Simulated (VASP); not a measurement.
# NbTe7 (Fm-3m) in VASP: further runs

NbTe7 is run at these levels: PBE; tasks: single point.

All numbers are computed with VASP 6.6.1; they aren't measurements. Logs are shortened: lines on timing, memory, paths and dates and some standing lists are left out, and cuts for length are marked.

**1. The cell of the first run**

Symmetry: Fm-3m, No. 225, cubic system. Conventional cell: a = 9.455 Å, b = 9.455 Å, c = 9.455 Å, α = 90.00°, β = 90.00°, γ = 90.00°. Nb (site symmetry m-3m) has 12 Te at 3.34 Å within 4.4 Å. Te (site symmetry mmm) has 2 Nb at 3.34 Å and 10 Te at 3.34 Å within 4.4 Å. Te (site symmetry m-3m) has 12 Te at 3.34 Å within 4.4 Å.

**2. Single point, PBE**

INCAR reads:

```
PREC     = Accurate       # precision mode
ENCUT    = 500            # plane-wave cutoff, eV
EDIFF    = 1E-6           # SCF threshold, eV
ISMEAR   = 0              # smearing method
SIGMA    = 0.2            # smearing width, eV
LREAL    = F              # projectors in reciprocal space
LASPH    = T              # aspherical terms in the spheres
NELM     = 120            # most SCF steps
ALGO     = Normal         # electronic algorithm
ISIF     = 2              # what is computed and relaxed
LWAVE    = F              # write WAVECAR
LCHARG   = F              # write CHGCAR
GGA      = PE             # functional
NBANDS   = 38             # bands
GGA_COMPAT= F
```

KPOINTS reads:

```
regular mesh
0
Gamma
  3 3 3
```

POSCAR reads:

```
NbTe7
1.0
    0.0000000000      4.7277125000      4.7277125000
    4.7277125000      0.0000000000      4.7277125000
    4.7277125000      4.7277125000      0.0000000000
Nb Te
1 7
Direct
    0.0000000000      0.0000000000      0.0000000000
    0.5000000000      0.0000000000      0.0000000000
    0.0000000000      0.5000000000      0.0000000000
    0.5000000000      0.0000000000      0.5000000000
    0.0000000000      0.5000000000      0.5000000000
    0.5000000000      0.5000000000      0.5000000000
    0.0000000000      0.0000000000      0.5000000000
    0.5000000000      0.5000000000      0.0000000000
```

Potentials or basis: VASP PAW PBE potentials, release 64 (Nb_sv, Te).

Command:

```
$ cat potpaw_PBE.64/Nb_sv/POTCAR potpaw_PBE.64/Te/POTCAR > POTCAR
$ mpirun -np 1 vasp_std > vasp.out
```

OUTCAR:

```text
PREC = Accurate
   ENCUT = 500
   EDIFF = 1E-6
   ISMEAR = 0
   LREAL = F
   LASPH = T
   NELM = 120
   ISIF = 2
   GGA = PE

 ion  position               nearest neighbor table
   1  0.000  0.000  0.000-   2 3.34   3 3.34   7 3.34   4 3.34   5 3.34   7 3.34   3 3.34   5 3.34
                             8 3.34   2 3.34   4 3.34   8 3.34
   2  0.500  0.000  0.000-   1 3.34   4 3.34   8 3.34   4 3.34   6 3.34   7 3.34   3 3.34   6 3.34
                             8 3.34   1 3.34   3 3.34   7 3.34
   3  0.000  0.500  0.000-   1 3.34   5 3.34   8 3.34   5 3.34   6 3.34   7 3.34   1 3.34   2 3.34
                             7 3.34   2 3.34   6 3.34   8 3.34
   4  0.500  0.000  0.500-   2 3.34   6 3.34   7 3.34   1 3.34   2 3.34   8 3.34   5 3.34   6 3.34
                             8 3.34   1 3.34   5 3.34   7 3.34
   5  0.000  0.500  0.500-   3 3.34   6 3.34   7 3.34   1 3.34   3 3.34   8 3.34   1 3.34   4 3.34
                             7 3.34   4 3.34   6 3.34   8 3.34
   6  0.500  0.500  0.500-   4 3.34   5 3.34   8 3.34   2 3.34   3 3.34   8 3.34   2 3.34   4 3.34
                             7 3.34   3 3.34   5 3.34   7 3.34
   7  0.000  0.000  0.500-   1 3.34   4 3.34   5 3.34   1 3.34   2 3.34   3 3.34   3 3.34   5 3.34
                             6 3.34   2 3.34   4 3.34   6 3.34
   8  0.500  0.500  0.000-   2 3.34   3 3.34   6 3.34   4 3.34   5 3.34   6 3.34   1 3.34   2 3.34
                             4 3.34   1 3.34   3 3.34   5 3.34

  LATTYP: Found a face centered cubic cell.
 ALAT       =     9.4554250000

  Lattice vectors:

 A1 = (   0.0000000000,   4.7277125000,   4.7277125000)
 A2 = (   4.7277125000,   0.0000000000,   4.7277125000)
 A3 = (   4.7277125000,   4.7277125000,   0.0000000000)

Analysis of symmetry for initial positions (statically):
=====================================================================
 Subroutine PRICEL returns:
 Original cell was already a primitive cell.

 Routine SETGRP: Setting up the symmetry group for a
 face centered cubic supercell.

 Subroutine GETGRP returns: Found 48 space group operations
 (whereof 48 operations were pure point group operations)
 out of a pool of 48 trial point group operations.

The static configuration has the point symmetry O_h .

Analysis of symmetry for dynamics (positions and initial velocities):
=====================================================================
 Subroutine PRICEL returns:
 Original cell was already a primitive cell.

 Routine SETGRP: Setting up the symmetry group for a
 face centered cubic supercell.

 Subroutine GETGRP returns: Found 48 space group operations
 (whereof 48 operations were pure point group operations)
 out of a pool of 48 trial point group operations.

The dynamic configuration has the point symmetry O_h .

 Subroutine INISYM returns: Found 48 space group operations
 (whereof 48 operations are pure point group operations),
 and found     1 'primitive' translations

----------------------------------------------------------------------------------------

                                     Primitive cell

  volume of cell :     211.3407

  direct lattice vectors                    reciprocal lattice vectors
     0.000000000  4.727712500  4.727712500    -0.105759392  0.105759392  0.105759392
     4.727712500  0.000000000  4.727712500     0.105759392 -0.105759392  0.105759392
     4.727712500  4.727712500  0.000000000     0.105759392  0.105759392 -0.105759392

  length of vectors
     6.685995137  6.685995137  6.685995137     0.183180640  0.183180640  0.183180640

  position of ions in fractional coordinates (direct lattice)
     0.000000000  0.000000000  0.000000000
     0.500000000  0.000000000  0.000000000
     0.000000000  0.500000000  0.000000000
     0.500000000  0.000000000  0.500000000
     0.000000000  0.500000000  0.500000000
     0.500000000  0.500000000  0.500000000
     0.000000000  0.000000000  0.500000000
     0.500000000  0.500000000  0.000000000

  ion indices of the primitive-cell ions
   primitive index   ion index
                 1           1
                 2           2
                 3           3
                 4           4
                 5           5
                 6           6
                 7           7
                 8           8

----------------------------------------------------------------------------------------

 KPOINTS: regular mesh

Automatic generation of k-mesh.
 Grid dimensions read from file:
 generate k-points for:    3    3    3

 Generating k-lattice:

  Cartesian coordinates                     Fractional coordinates (reciprocal lattice)
    -0.035253131  0.035253131  0.035253131     0.333333333  0.000000000  0.000000000
     0.035253131 -0.035253131  0.035253131     0.000000000  0.333333333  0.000000000
     0.035253131  0.035253131 -0.035253131     0.000000000  0.000000000  0.333333333

  Length of vectors
     0.061060213  0.061060213  0.061060213

  Shift w.r.t. Gamma in fractional coordinates (k-lattice)
     0.000000000  0.000000000  0.000000000

 Subroutine IBZKPT returns following result:
 ===========================================

 Found      4 irreducible k-points:

 Following reciprocal coordinates:
            Coordinates               Weight
  0.000000  0.000000  0.000000      1.000000
  0.333333  0.000000  0.000000      8.000000
  0.333333  0.333333  0.000000      6.000000
 -0.333333  0.333333  0.000000     12.000000
   k-points           NKPTS =      4   k-points in BZ     NKDIM =      4   number of bands    NBANDS=     38
   number of dos      NEDOS =    301   number of ions     NIONS =      8
   total plane-waves  NPLWV = 125000
   dimension x,y,z NGX =    50 NGY =   50 NGZ =   50
   dimension x,y,z NGXF=   100 NGYF=  100 NGZF=  100
   ions per type =               1   7
   NGX,Y,Z   is equivalent  to a cutoff of  12.43, 12.43, 12.43 a.u.
   NGXF,Y,Z  is equivalent  to a cutoff of  24.86, 24.86, 24.86 a.u.
 SYSTEM =  unknown system
   PREC   = accura    normal or accurate (medium, high low for compatibility)
   ISTART =      0    job   : 0-new  1-cont  2-samecut
   ICHARG =      2    charge: 1-file 2-atom 10-const
   ISPIN  =      1    spin polarized calculation?
   LNONCOLLINEAR =      F non collinear calculations
   LSORBIT =      F    spin-orbit coupling
   LASPH  =      T    aspherical Exc in radial PAW
   ENCUT  =  500.0 eV  36.75 Ry    6.06 a.u.  12.19 12.19 12.19*2*pi/ulx,y,z
   NELM   =    120;   NELMIN=  2; NELMDL= -5     # of ELM steps
   EDIFF  = 0.1E-05   stopping-criterion for ELM
   LREAL  =      F    real-space projection
   EDIFFG = 0.1E-04   stopping-criterion for IOM
   NSW    =      0    number of steps for IOM
   IBRION =     -1    ionic relax: 0-MD 1-quasi-New 2-CG
   NFREE  =      0    steps in history (QN), initial steepest desc. (CG)
   ISIF   =      2    stress and relaxation
   ISYM   =      2    0-nonsym 1-usesym 2-fastsym
   POTIM  = 0.5000    time-step for ionic-motion
   TEBEG  =    0.0;   TEEND  =   0.0 temperature during run
   PSTRESS=    0.0 pullay stress
   NELECT =      55.0000    total number of electrons
   NUPDOWN=      -1.0000    fix difference up-down
   EMIN   =  10.00;   EMAX   =-10.00  energy-range for DOS
   EFERMI =   0.00;   METHOD = LEGACY
   ISMEAR =     0;   SIGMA  =   0.20  broadening in eV -4-tet -1-fermi 0-gaus
   EFERMI_NEDOS =   21; number of points for ismear=-14 and -15
   IALGO  =     38    algorithm
   IMIX   =      4    mixing-type and parameters
     AMIX     =   0.40;   BMIX     =  1.00
     AMIX_MAG =   1.60;   BMIX_MAG =  1.00
  volume/ion in A,a.u.               =      26.42       178.27
  Fermi-wavevector in a.u.,A,eV,Ry     =   1.045205  1.975150 14.863722  1.092453
  Thomas-Fermi vector in A             =   2.179990
   LORBIT       =      0    0 simple, 1 ext, 2 COOP (PROOUT), +10 PAW based schemes
   GGA     = PE    functional components
   LHFCALC =     F    Hartree Fock is set to
   AEXX    =    0.0000 exact exchange contribution
   IVDW    =     0    specifies the selected vdW correction
   LEPSILON=     F    determine dielectric tensor
   LRPA    =     F    only Hartree local field effects (RPA)
 non-spin polarized calculation
 Gauss-broadening in eV      SIGMA  =   0.20
  energy-cutoff  :      500.00
  volume of cell :      211.34
 maximum number of plane-waves:      5381
 NGX is ok and might be reduce to    50

 number of electron      55.0000003 magnetization

 Free energy of the ion-electron system (eV)
  ---------------------------------------------------
  ext. energy  EPLUGINS =         0.00000000
  ---------------------------------------------------
  free energy    TOTEN  =       -27.69420997 eV

  energy without entropy =      -27.46104928  energy(sigma->0) =      -27.57762962

 E-fermi :   8.8432     XC(G=0): -10.4382

 val. band max:        8.8099327467   @ k =   0.0000   0.0000   0.0000
 cond. band min:       8.8660980039   @ k =   0.3333   0.3333   0.0000
 fundamental gap:      0.0561652572
 Fermi energy:         8.8432228103

 k-point     1 :       0.0000    0.0000    0.0000
  band No.  band energies     occupation
      1     -46.8385      2.00000
      2     -22.8642      2.00000
      3     -22.8642      2.00000
      4     -22.8642      2.00000
      5      -5.4220      2.00000
      6      -2.5282      2.00000
[... 30 lines left out ...]
     37      11.7255      0.00000
     38      11.7255      0.00000

 k-point     2 :       0.3333    0.0000    0.0000
  band No.  band energies     occupation
      1     -46.8385      2.00000
      2     -22.8641      2.00000
      3     -22.8641      2.00000
      4     -22.8641      2.00000
      5      -4.9383      2.00000
      6      -3.5510      2.00000
[... 30 lines left out ...]
     37      11.4897      0.00000
     38      11.4897      0.00000

 k-point     3 :       0.3333    0.3333    0.0000
  band No.  band energies     occupation
      1     -46.8385      2.00000
      2     -22.8641      2.00000
      3     -22.8641      2.00000
      4     -22.8641      2.00000
      5      -4.7722      2.00000
      6      -2.9687      2.00000
[... 30 lines left out ...]
     37      10.9917      0.00000
     38      11.2774      0.00000

 k-point     4 :      -0.3333    0.3333    0.0000
  band No.  band energies     occupation
      1     -46.8385      2.00000
      2     -22.8641      2.00000
      3     -22.8641      2.00000
      4     -22.8641      2.00000
      5      -4.2023      2.00000
      6      -3.8311      2.00000
[... 30 lines left out ...]
     37      11.0044      0.00000
     38      12.4844      0.00000

------------------------ aborting loop because EDIFF is reached ----------------------------------------

  FORCE on cell =-STRESS in cart. coord.  units (eV):
  Direction    XX          YY          ZZ          XY          YZ          ZX
  --------------------------------------------------------------------------------------
  -------------------------------------------------------------------------------------
  Total        0.6383414      0.6383414      0.6383414      0.0000000     -0.0000000      0.0000000
  in kB        4.8392763      4.8392763      4.8392763      0.0000000     -0.0000000      0.0000000
  external PRESSURE =       4.8392763 kB  Pullay stress =       0.0000000 kB

 VOLUME and BASIS-vectors are now :
 -----------------------------------------------------------------------------
  energy-cutoff  :      500.00
  volume of cell :      211.34
      direct lattice vectors                 reciprocal lattice vectors
     0.000000000  4.727712500  4.727712500    -0.105759392  0.105759392  0.105759392
     4.727712500  0.000000000  4.727712500     0.105759392 -0.105759392  0.105759392
     4.727712500  4.727712500  0.000000000     0.105759392  0.105759392 -0.105759392

 POSITION                                       TOTAL-FORCE (eV/Angst)
 -----------------------------------------------------------------------------------
      0.00000      0.00000      0.00000        -0.000000     -0.000000     -0.000000
      0.00000      2.36386      2.36386         0.000000     -0.000000     -0.000000
      2.36386      0.00000      2.36386        -0.000000      0.000000     -0.000000
      2.36386      4.72771      2.36386        -0.000000      0.000000     -0.000000
      4.72771      2.36386      2.36386         0.000000     -0.000000     -0.000000
      4.72771      4.72771      4.72771        -0.000000     -0.000000     -0.000000
      2.36386      2.36386      0.00000        -0.000000     -0.000000      0.000000
      2.36386      2.36386      4.72771        -0.000000     -0.000000     -0.000000
 -----------------------------------------------------------------------------------
    total drift:                                0.000000      0.000000      0.000000

  FREE ENERGIE OF THE ION-ELECTRON SYSTEM (eV)
  ---------------------------------------------------
  free  energy   TOTEN  =       -27.6942099671 eV

  energy  without entropy=      -27.4610492781  energy(sigma->0) =      -27.57762962
```

Run time: 2.2 min. Hardware: 1 thread of Intel Xeon (Emerald Rapids), shared host; peak memory 0.34 GiB.

Results:

```
Free energy            : -27.6942 eV
Pressure               : 0.5 GPa
Band gap on the k mesh : zero (an odd number of electrons rules out a gap without spin polarisation)
```

Levels at points of the mesh, in eV from the Fermi level:
```tsv
k point	band 25	band 26	band 27	band 28	band 29	band 30
(0.00, 0.00, 0.00)	-0.16	-0.11	-0.11	-0.03	-0.03	-0.03
```

Caveat: the k points lie up to 0.38 Å⁻¹ apart, too coarse for converged energies and pressures of a metal; spin-orbit coupling is left out, which moves the levels of the heavy elements; an odd number of electrons without spin polarisation forces a metal; a magnetic or distorted state may lie lower.

**3. Single point, PBE**

This run uses another cell than the first one, of 26.82 Å³/atom.

INCAR reads:

```
SYSTEM = NbTe7
ALGO = Normal
EDIFF = 1E-6
ENCUT = 500
GGA = PE
GGA_COMPAT = .False.
ISIF = 2
ISMEAR = 0
LASPH = .True.
LCHARG = .True.
LELF = .True.
LREAL = .False.
LVHAR = .True.
LWAVE = .False.
NBANDS = 38
NELM = 120
PREC = Accurate
SIGMA = 0.2
```

KPOINTS reads:

```
k-points
0
Gamma
  3 3 3
  0 0 0
```

POSCAR reads:

```
NbTe7
1.0
    0.0000000000      4.7517189918      4.7517189918
    4.7517189918      0.0000000000      4.7517189918
    4.7517189918      4.7517189918      0.0000000000
Nb Te
1 7
Direct
    0.0000000000      0.0000000000      0.0000000000
    0.5000000000      0.5000000000      0.5000000000
    0.5000000000      0.0000000000      0.0000000000
    0.5000000000      0.0000000000      0.5000000000
    0.0000000000      0.5000000000      0.5000000000
    0.0000000000      0.5000000000      0.0000000000
    0.5000000000      0.5000000000      0.0000000000
    0.0000000000      0.0000000000      0.5000000000
```

Potentials or basis: VASP PAW PBE potentials, release 64 (Nb_sv, Te).

Command:

```
$ cat potpaw_PBE.64/Nb_sv/POTCAR potpaw_PBE.64/Te/POTCAR > POTCAR
$ mpirun -np 1 vasp_std > vasp.out
```

It took 63 s on 1 thread of Intel Xeon 8481C, shared host; peak memory 0.34 GiB.

It converged, with:

```yaml
Free_energy: -27.6949 eV
Pressure: -0.5 GPa
Band_gap_on_the_k_mesh: zero (an odd number of electrons rules out a gap without spin polarisation)
```

Levels at points of the mesh, in eV from the Fermi level:
```tsv
k point	band 25	band 26	band 27	band 28	band 29	band 30
(0.00, 0.00, 0.00)	-0.15	-0.10	-0.10	-0.03	-0.03	-0.03
```

Caveat: the k points lie up to 0.38 Å⁻¹ apart, too coarse for converged energies and pressures of a metal; spin-orbit coupling is left out, which moves the levels of the heavy elements; an odd number of electrons without spin polarisation forces a metal; a magnetic or distorted state may lie lower.

The gap in the log of VASP goes by the Fermi energy; the results here count the filled bands.